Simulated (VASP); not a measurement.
# CrO2 (P4_2/mnm) in VASP: single point with PBE

Aim: the single point of CrO2 with PBE.

Everything below comes from runs of VASP 6.6.1. Logs are shortened: lines on timing, memory, paths and dates and some standing lists are left out, and cuts for length are marked.

### Step 1. The cell of the first run

Symmetry: P4_2/mnm, No. 136, tetragonal system. The conventional cell has a = 4.421 Å, b = 4.421 Å, c = 2.917 Å, α = 90.00°, β = 90.00°, γ = 90.00°. Cr (site symmetry mmm) has 6 O at 1.90 to 1.91 Å within 2.5 Å. O (site symmetry m2m) has 3 Cr at 1.90 to 1.91 Å and 1 O at 2.46 Å within 2.5 Å.

### Step 2. Single point, PBE, collinear spin, ferromagnetic start

INCAR

```
SYSTEM = CrO2
PREC     = Accurate       ! precision mode
ENCUT    = 520            ! plane-wave cutoff, eV
EDIFF    = 1E-6           ! SCF threshold, eV
ISMEAR   = -1             ! smearing method
SIGMA    = 0.05           ! smearing width, eV
LREAL    = .FALSE.        ! projectors in reciprocal space
LASPH    = .TRUE.         ! aspherical terms in the spheres
NELM     = 150            ! most SCF steps
ALGO     = Normal         ! electronic algorithm
ISIF     = 2              ! what is computed and relaxed
LWAVE    = .FALSE.        ! write WAVECAR
LCHARG   = .FALSE.        ! write CHGCAR
ISPIN    = 2              ! spin polarisation
MAGMOM   = 2 2 0 0 0 0    ! initial moments
LORBIT   = 11             ! projections on sites
LMAXMIX  = 4              ! l up to which the mixer works
GGA      = PE             ! functional
NBANDS   = 37             ! bands
```

KPOINTS

```
Automatic mesh
0
G
  8 8 11
  0 0 0
```

POSCAR

```
CrO2
1.0
    4.4210000000      0.0000000000      0.0000000000
    0.0000000000      4.4210000000      0.0000000000
    0.0000000000      0.0000000000      2.9170000000
Cr O
2 4
Direct
    0.0000000000      0.0000000000      0.0000000000
    0.5000000000      0.5000000000      0.5000000000
    0.3033297520      0.3033297520      0.0000000000
    0.1966702480      0.8033297520      0.5000000000
    0.6966702480      0.6966702480      0.0000000000
    0.8033297520      0.1966702480      0.5000000000
```

Potentials or basis: VASP PAW PBE potentials, release 64 (Cr_pv, O).

Launch:

```bash
> cat potpaw_PBE.64/Cr_pv/POTCAR potpaw_PBE.64/O/POTCAR > POTCAR
> mpirun -np 1 vasp_std > vasp.out
```

OUTCAR:

```text
SYSTEM = CrO2
   PREC = Accurate
   ENCUT = 520
   EDIFF = 1E-6
   ISMEAR = -1
   LREAL = .FALSE.
   LASPH = .TRUE.
   NELM = 150
   ISIF = 2
   ISPIN = 2
   LORBIT = 11
   GGA = PE

 ion  position               nearest neighbor table
   1  0.000  0.000  0.000-   3 1.90   5 1.90   4 1.91   6 1.91   4 1.91   6 1.91
   2  0.500  0.500  0.500-   4 1.90   6 1.90   5 1.91   3 1.91   3 1.91   5 1.91
   3  0.303  0.303  0.000-   1 1.90   2 1.91   2 1.91
   4  0.197  0.803  0.500-   2 1.90   1 1.91   1 1.91
   5  0.697  0.697  0.000-   1 1.90   2 1.91   2 1.91
   6  0.803  0.197  0.500-   2 1.90   1 1.91   1 1.91

  LATTYP: Found a simple tetragonal cell.
 ALAT       =     4.4210000000
 C/A-ratio  =     0.6598054739

  Lattice vectors:

 A1 = (   4.4210000000,   0.0000000000,   0.0000000000)
 A2 = (   0.0000000000,   4.4210000000,   0.0000000000)
 A3 = (   0.0000000000,   0.0000000000,   2.9170000000)

Analysis of symmetry for initial positions (statically):
=====================================================================
 Subroutine PRICEL returns:
 Original cell was already a primitive cell.

 Routine SETGRP: Setting up the symmetry group for a
 simple tetragonal supercell.

 Subroutine GETGRP returns: Found 16 space group operations
 (whereof  8 operations were pure point group operations)
 out of a pool of 16 trial point group operations.

The static configuration has the point symmetry D_2h.
 The point group associated with its full space group is D_4h.

Analysis of symmetry for dynamics (positions and initial velocities):
=====================================================================
 Subroutine PRICEL returns:
 Original cell was already a primitive cell.

 Routine SETGRP: Setting up the symmetry group for a
 simple tetragonal supercell.

 Subroutine GETGRP returns: Found 16 space group operations
 (whereof  8 operations were pure point group operations)
 out of a pool of 16 trial point group operations.

The dynamic configuration has the point symmetry D_2h.
 The point group associated with its full space group is D_4h.

Analysis of structural, dynamic, and magnetic symmetry:
=====================================================================
 Subroutine PRICEL returns:
 Original cell was already a primitive cell.

 Routine SETGRP: Setting up the symmetry group for a
 simple tetragonal supercell.

 Subroutine GETGRP returns: Found 16 space group operations
 (whereof  8 operations were pure point group operations)
 out of a pool of 16 trial point group operations.

The overall configuration has the point symmetry D_2h.
 The point group associated with its full space group is D_4h.

 Subroutine INISYM returns: Found 16 space group operations
 (whereof  8 operations are pure point group operations),
 and found     1 'primitive' translations

----------------------------------------------------------------------------------------

                                     Primitive cell

  volume of cell :      57.0135

  direct lattice vectors                    reciprocal lattice vectors
     4.421000000  0.000000000  0.000000000     0.226193169  0.000000000  0.000000000
     0.000000000  4.421000000  0.000000000     0.000000000  0.226193169  0.000000000
     0.000000000  0.000000000  2.917000000     0.000000000  0.000000000  0.342817964

  length of vectors
     4.421000000  4.421000000  2.917000000     0.226193169  0.226193169  0.342817964

  position of ions in fractional coordinates (direct lattice)
     0.000000000  0.000000000  0.000000000
     0.500000000  0.500000000  0.500000000
     0.303329752  0.303329752  0.000000000
     0.196670248  0.803329752  0.500000000
     0.696670248  0.696670248  0.000000000
     0.803329752  0.196670248  0.500000000

  ion indices of the primitive-cell ions
   primitive index   ion index
                 1           1
                 2           2
                 3           3
                 4           4
                 5           5
                 6           6

[... 31 lines left out ...]
  0.375000  0.000000  0.000000      4.000000
  0.500000  0.000000  0.000000      2.000000
  0.125000  0.125000  0.000000      4.000000
[... 16 lines left out ...]
  0.375000  0.125000  0.090909     16.000000
  0.500000  0.125000  0.090909      8.000000
 [... further k-points ...]
   k-points           NKPTS =     90   k-points in BZ     NKDIM =     90   number of bands    NBANDS=     37
   number of dos      NEDOS =    301   number of ions     NIONS =      6
   total plane-waves  NPLWV =  31104
   dimension x,y,z NGX =    36 NGY =   36 NGZ =   24
   dimension x,y,z NGXF=    72 NGYF=   72 NGZF=   48
   ions per type =               2   4
   NGX,Y,Z   is equivalent  to a cutoff of  13.54, 13.54, 13.68 a.u.
   NGXF,Y,Z  is equivalent  to a cutoff of  27.07, 27.07, 27.36 a.u.
 SYSTEM =  CrO2
   PREC   = accura    normal or accurate (medium, high low for compatibility)
   ISTART =      0    job   : 0-new  1-cont  2-samecut
   ICHARG =      2    charge: 1-file 2-atom 10-const
   ISPIN  =      2    spin polarized calculation?
   LNONCOLLINEAR =      F non collinear calculations
   LSORBIT =      F    spin-orbit coupling
   LASPH  =      T    aspherical Exc in radial PAW
   ENCUT  =  520.0 eV  38.22 Ry    6.18 a.u.   8.22  8.22  5.42*2*pi/ulx,y,z
   NELM   =    150;   NELMIN=  2; NELMDL= -5     # of ELM steps
   EDIFF  = 0.1E-05   stopping-criterion for ELM
   LREAL  =      F    real-space projection
   EDIFFG = 0.1E-04   stopping-criterion for IOM
   NSW    =      0    number of steps for IOM
   IBRION =     -1    ionic relax: 0-MD 1-quasi-New 2-CG
   NFREE  =      0    steps in history (QN), initial steepest desc. (CG)
   ISIF   =      2    stress and relaxation
   ISYM   =      2    0-nonsym 1-usesym 2-fastsym
   POTIM  = 0.5000    time-step for ionic-motion
   TEBEG  =    0.0;   TEEND  =   0.0 temperature during run
   PSTRESS=    0.0 pullay stress
   NELECT =      48.0000    total number of electrons
   NUPDOWN=      -1.0000    fix difference up-down
   EMIN   =  10.00;   EMAX   =-10.00  energy-range for DOS
   EFERMI =   0.00;   METHOD = LEGACY
   ISMEAR =    -1;   SIGMA  =   0.05  broadening in eV -4-tet -1-fermi 0-gaus
   EFERMI_NEDOS =   21; number of points for ismear=-14 and -15
   IALGO  =     38    algorithm
   IMIX   =      4    mixing-type and parameters
     AMIX     =   0.40;   BMIX     =  1.00
     AMIX_MAG =   1.60;   BMIX_MAG =  1.00
  volume/ion in A,a.u.               =       9.50        64.12
  Fermi-wavevector in a.u.,A,eV,Ry     =   1.545834  2.921202 32.512505  2.389602
  Thomas-Fermi vector in A             =   2.651156
   LORBIT       =     11    0 simple, 1 ext, 2 COOP (PROOUT), +10 PAW based schemes
   GGA     = PE    functional components
   LHFCALC =     F    Hartree Fock is set to
   AEXX    =    0.0000 exact exchange contribution
   IVDW    =     0    specifies the selected vdW correction
   LEPSILON=     F    determine dielectric tensor
   LRPA    =     F    only Hartree local field effects (RPA)
 spin polarized calculation
  energy-cutoff  :      520.00
  volume of cell :       57.01
 maximum number of plane-waves:      1567
 NGX is ok and might be reduce to    36

 number of electron      48.0000003 magnetization       3.9998386

 Free energy of the ion-electron system (eV)
  ---------------------------------------------------
  ext. energy  EPLUGINS =         0.00000000
  ---------------------------------------------------
  free energy    TOTEN  =       -50.34953190 eV

  energy without entropy =      -50.33765565  energy(sigma->0) =      -50.34359378

 E-fermi :   5.6780     XC(G=0): -11.9085

 val. band max:        5.6654348775   @ k =   0.2500   0.1250   0.3636
 cond. band min:       5.6793181432   @ k =   0.3750   0.0000   0.0000
 fundamental gap:      0.0138832658
 Fermi energy:         5.6780064722

 spin component 1

 k-point     1 :       0.0000    0.0000    0.0000
  band No.  band energies     occupation
      1     -39.2514      1.00000
      2     -39.2514      1.00000
      3     -39.1266      1.00000
      4     -39.1266      1.00000
      5     -39.0522      1.00000
      6     -39.0380      1.00000
[... 925 lines left out ...]
     35      15.8969      0.00000
     36      15.8969      0.00000

 [... further k-points ...]

 spin component 2

 k-point     1 :       0.0000    0.0000    0.0000
  band No.  band energies     occupation
      1     -37.2376      1.00000
      2     -37.2376      1.00000
      3     -36.8895      1.00000
      4     -36.8895      1.00000
      5     -36.6948      1.00000
      6     -36.6779      1.00000
[... 925 lines left out ...]
     35      16.1063      0.00000
     36      16.1063      0.00000

 [... further k-points ...]

 [bands above 36 left out]

------------------------ aborting loop because EDIFF is reached ----------------------------------------

  FORCE on cell =-STRESS in cart. coord.  units (eV):
  Direction    XX          YY          ZZ          XY          YZ          ZX
  --------------------------------------------------------------------------------------
  -------------------------------------------------------------------------------------
  Total        1.2493822      1.2493822      1.1606402     -0.0000000      0.0000000      0.0000000
  in kB       35.1098056     35.1098056     32.6160033     -0.0000000      0.0000000      0.0000000
  external PRESSURE =      34.2785382 kB  Pullay stress =       0.0000000 kB

 VOLUME and BASIS-vectors are now :
 -----------------------------------------------------------------------------
  energy-cutoff  :      520.00
  volume of cell :       57.01
      direct lattice vectors                 reciprocal lattice vectors
     4.421000000  0.000000000  0.000000000     0.226193169  0.000000000  0.000000000
     0.000000000  4.421000000  0.000000000     0.000000000  0.226193169  0.000000000
     0.000000000  0.000000000  2.917000000     0.000000000  0.000000000  0.342817964

 POSITION                                       TOTAL-FORCE (eV/Angst)
 -----------------------------------------------------------------------------------
      0.00000      0.00000      0.00000         0.000000      0.000000     -0.000000
      2.21050      2.21050      1.45850         0.000000      0.000000     -0.000000
      1.34102      1.34102      0.00000        -0.016541     -0.016541      0.000000
      0.86948      3.55152      1.45850         0.016541     -0.016541     -0.000000
      3.07998      3.07998      0.00000         0.016541      0.016541     -0.000000
      3.55152      0.86948      1.45850        -0.016541      0.016541     -0.000000
 -----------------------------------------------------------------------------------
    total drift:                                0.000000      0.000000      0.000000

  FREE ENERGIE OF THE ION-ELECTRON SYSTEM (eV)
  ---------------------------------------------------
  free  energy   TOTEN  =       -50.3495319021 eV

  energy  without entropy=      -50.3376556540  energy(sigma->0) =      -50.34359378

 total charge

# of ion       s       p       d       tot
------------------------------------------
    1        0.367   6.465   4.030  10.862
    2        0.367   6.465   4.030  10.862
    3        1.572   3.465   0.000   5.037
    4        1.572   3.465   0.000   5.037
    5        1.572   3.465   0.000   5.037
    6        1.572   3.465   0.000   5.037
--------------------------------------------------
tot          7.023  26.790   8.059  41.872

 magnetization (x)

# of ion       s       p       d       tot
------------------------------------------
    1        0.024   0.032   2.040   2.096
    2        0.024   0.032   2.040   2.096
    3       -0.003  -0.071   0.000  -0.073
    4       -0.003  -0.071   0.000  -0.073
    5       -0.003  -0.071   0.000  -0.073
    6       -0.003  -0.071   0.000  -0.073
--------------------------------------------------
tot          0.038  -0.219   4.080   3.899
```

It took 5.5 min on 1 thread of Intel Xeon 8481C, shared host; peak memory 0.38 GiB.

What came out:

```yaml
Free_energy: -50.3495 eV
Pressure: 3.4 GPa
Largest_force: 0.023 eV/Å
Band_gap_on_the_k_mesh: zero (filled and empty bands overlap)
Net_moment: 4.00 μB per cell
Site_moments: Cr +2.10; O -0.07 μB
Valence_electrons_inside_the_program's_atomic_spheres: Cr 10.86; O 5.04
```

Forces in eV/Å, atoms in the order of the input:
```
Cr   0.000  0.000  0.000
Cr   0.000  0.000  0.000
O   -0.017 -0.017  0.000
O    0.017 -0.017  0.000
O    0.017  0.017  0.000
O   -0.017  0.017  0.000
```

Caveat: the cell stands under pressure; semilocal functionals often make such compounds metallic where correlation or magnetic order opens a gap, which also shifts bond lengths; the run started ferromagnetic, and an antiferromagnetic order may lie lower in energy. With open d or f shells a metallic result of PBE can be an artefact of self-interaction; +U or a hybrid may open a gap.
